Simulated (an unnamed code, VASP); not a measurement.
# Two plane-wave programs on LuBeSi4

INCAR

```
SYSTEM = LuBeSi4
PREC     = Accurate       ! precision mode
ENCUT    = 600            ! plane-wave cutoff, eV
EDIFF    = 1E-6           ! SCF threshold, eV
ISMEAR   = 0              ! smearing method
SIGMA    = 0.1            ! smearing width, eV
LREAL    = .False.        ! projectors in reciprocal space
LASPH    = .True.         ! aspherical terms in the spheres
NELM     = 100            ! most SCF steps
ALGO     = Normal         ! electronic algorithm
ISIF     = 3              ! what is computed and relaxed
LWAVE    = .False.        ! write WAVECAR
LCHARG   = .False.        ! write CHGCAR
GGA      = PE             ! functional
IBRION   = 2              ! ionic algorithm
NSW      = 90             ! ionic steps
EDIFFG   = -0.04          ! ionic threshold
```

File KPOINTS:

```
Automatic mesh
0
Gamma
  4 4 4
  0 0 0
```

Contents of POSCAR:

```
LuBeSi4
1.0
    4.2124499300      0.0000000000      0.0000000000
    0.0000000000      4.2124499300      0.0000000000
    0.0000000000      0.0000000000      5.2533127800
Lu Be Si
1 1 4
Direct
    0.0000000000      0.0000000000      0.5000000000
    0.5000000000      0.5000000000      0.0000000000
    0.0000000000      0.5000000000      0.7657915600
    0.5000000000      0.0000000000      0.7657915600
    0.0000000000      0.5000000000      0.2342084400
    0.5000000000      0.0000000000      0.2342084400
```

Input for the unnamed code:

```yaml
crystal:
  lattice:
    - [4.21244993, 0.0, 0.0]
    - [0.0, 4.21244993, 0.0]
    - [0.0, 0.0, 5.25331278]
  atoms:
    - { symbol: Lu, position: [0.0, 0.0, 0.5] }
    - { symbol: Be, position: [0.5, 0.5, 0.0] }
    - { symbol: Si, position: [0.0, 0.5, 0.76579156] }
    - { symbol: Si, position: [0.5, 0.0, 0.76579156] }
    - { symbol: Si, position: [0.0, 0.5, 0.23420844] }
    - { symbol: Si, position: [0.5, 0.0, 0.23420844] }
basis:
  ecutwfc: 420
kpoints:
  mp_grid: { grid: [4, 4, 4] }
hamiltonian:
  xc: pbe
scf:
  occupations: { method: gaussian, width: 0.1 }
  lower_state_search: "off"
output:
  forces: true
  stress: true
  eigenvalues: true
relax:
  adjacent_minimum: "off"
  f_tol: 0.04
  max_steps: 70
  cell: { stress_tol: 0.4 }
```

Alike in both runs: task relaxation of cell and atoms; functional PBE; k mesh 4 × 4 × 4; occupations gaussian, width 0.1 eV; no spin polarisation.

|  | VASP | unnamed code |
| --- | --- | --- |
| version | VASP 6.6.1 | unnamed code |
| potentials or method | VASP PAW PBE potentials, release 64 (Lu, Be, Si) | scalar-relativistic, plane waves, PAW |
| plane-wave cutoff (eV) | 600 | 420 |
| valence electrons in the cell | 43 | 43 |

```tsv
	VASP	unnamed code	unnamed code less VASP
gap on the k mesh at the Fermi level, each at its own relaxed structure (eV)	none	none	-
relaxed volume (Å³/atom)	16.51	16.49	-0.013
relaxed length of the cell vector where the two differ most in proportion (Å)	7.241	7.251	+0.0100
```

A gap of «none» marks a metal or a gap that the smearing closes.

The k mesh is coarse, so the values compare programs but aren't converged. Neither program's run includes spin-orbit coupling.

Time and hardware:

- unnamed code: 42 s of wall time on 1 thread of an Intel Xeon 6975P-C (Granite Rapids), started by `dft run input.yaml --threads 1 --pin off --max-ram 2560MiB --backend cpu --events-out ev --progress --plain --runs-dir out`.

Each time is that of a single run on a host shared with other jobs, which can slow it. The unnamed code's time covers its whole relaxation, of 15 steps. The unnamed code was a development build. These times show the scale of the cost.
